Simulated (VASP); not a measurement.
**CdS: single point with r2SCAN**

The system is CdS.

```
Cd S
1.0
     2.91225    2.91225    0.00000
    -2.91225    2.91225    0.00000
     0.00000    0.00000    5.82449
Cd S
2 2
Cartesian
  0.0000 0.0000 0.0000
  0.0000 2.9122 2.9122
  1.4561 1.4561 1.4561
  -1.4561 1.4561 4.3684
```

```
Program                : VASP 6.6.1
Task                   : single point
Functional             : r2SCAN
Potentials or basis    : VASP PAW PBE potentials, release 64 (Cd, S)
Cutoff                 : 440 eV
k mesh                 : 4 × 4 × 2
Occupations            : fermi-dirac, width 0.05 eV
Spin                   : no spin polarisation
Dipole correction      : no
Further INCAR settings : ALGO = Normal; EDIFF = 1e-06; NBANDS = 26
```

| Quantity | Value |
| --- | --- |
| Pressure | 2.0 GPa |
| Band gap on the k mesh | 1.60 eV |

Levels at points of the mesh, in eV from the valence-band top:
```csv
k point,band 16,band 17,band 18,band 19,band 20,band 21
"(0.00, 0.00, 0.00)",0.00,0.00,0.00,1.60,3.83,4.76
"(0.50, 0.00, 0.00)",-2.09,-0.79,-0.79,4.81,4.81,6.50
"(0.50, 0.50, 0.00)",-1.94,-1.94,-1.94,3.83,3.83,4.76
"(0.00, 0.00, 0.50)",-1.05,-1.05,-1.05,4.02,4.02,5.25
"(0.50, 0.00, 0.50)",-0.77,-0.77,-0.77,3.48,3.48,7.47
"(0.50, 0.50, 0.50)",-2.34,-2.27,-2.27,5.72,5.72,5.98
```

It took 87 s on 1 thread of Intel(R) Xeon(R) Processor (Emerald Rapids) (shared host), peak memory 0.19 GiB.

Caveat: the k points lie up to 0.54 Å⁻¹ apart; the PAW data sets were made with another functional, which shifts forces and pressure a little.
